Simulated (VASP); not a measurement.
## Mn: single point with LDA

Mn:

```xyz
1
Lattice="0.0000 1.7158 1.7158 1.7158 0.0000 1.7158 1.7158 1.7158 0.0000" Properties=species:S:1:pos:R:3 pbc="T T T"
Mn    0.0000    0.0000    0.0000
```

```yaml
Program: VASP 6.6.1
Task: single point
Functional: LDA
Potentials_or_basis: VASP PAW LDA potentials, release 64 (Mn_pv)
Cutoff: 520 eV
k_mesh: 16 × 16 × 16
Occupations: fermi-dirac, width 0.136057 eV
Spin: no spin polarisation
Dipole_correction: no
Further_INCAR_settings: ALGO = Normal; EDIFF = 1e-07; NBANDS = 12
```

The pressure is 0.4 GPa.

Levels at points of the mesh, in eV from the Fermi level:
```csv
k point,band 5,band 6,band 7,band 8,band 9,band 10
"(0.00, 0.00, 0.00)",-1.24,-1.24,-1.24,0.58,0.58,21.87
"(0.50, 0.00, 0.00)",-1.39,-1.39,0.68,1.90,1.90,9.80
"(0.50, 0.50, 0.00)",-4.26,1.83,2.25,2.25,3.86,13.13
```

Wall time 6.1 s on 1 thread of Intel(R) Xeon(R) 6975P-C (Granite Rapids), on a shared host, peak memory 0.12 GiB.

Caveat: the run has no spin polarisation. Spin polarisation is off, so any magnetic state and its effect on volume and gap are missing.
